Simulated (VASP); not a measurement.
**Mn: single point with PBE**

Mn:

```
Mn
1.0
    -1.36349    1.36349    1.36349
     1.36349   -1.36349    1.36349
     1.36349    1.36349   -1.36349
Mn
1
Direct
  0.00000 0.00000 0.00000
```

This isn't the form of Mn at room conditions, which is a 58-atom cubic cell.

```yaml
Program: VASP 6.6.1
Task: single point
Functional: PBE
Potentials_or_basis: VASP PAW PBE potentials, release 64 (Mn_pv)
Cutoff: 520 eV
k_mesh: 55 × 55 × 55
Occupations: fermi-dirac, width 0.0612256 eV
Spin: no spin polarisation
Dipole_correction: no
Further_INCAR_settings: ALGO = Normal; EDIFF = 1e-06; NBANDS = 12
```

```yaml
Pressure: 19.5 GPa
Band_gap_on_the_k_mesh: zero (an odd number of electrons rules out a gap without spin polarisation)
```

Levels at points of the mesh, in eV from the Fermi level:
```csv
k point,band 4,band 5,band 6,band 7,band 8,band 9
"(0.00, 0.00, 0.00)",-8.94,-1.74,-1.74,-1.74,0.35,0.35
```

Run time: 5.3 min on 1 thread of Intel Xeon 8259CL, on a shared host, peak memory 0.56 GiB.

Caveat: the cell stands under pressure; the run has no spin polarisation. Spin polarisation is off, so any magnetic state and its effect on volume and gap are missing.
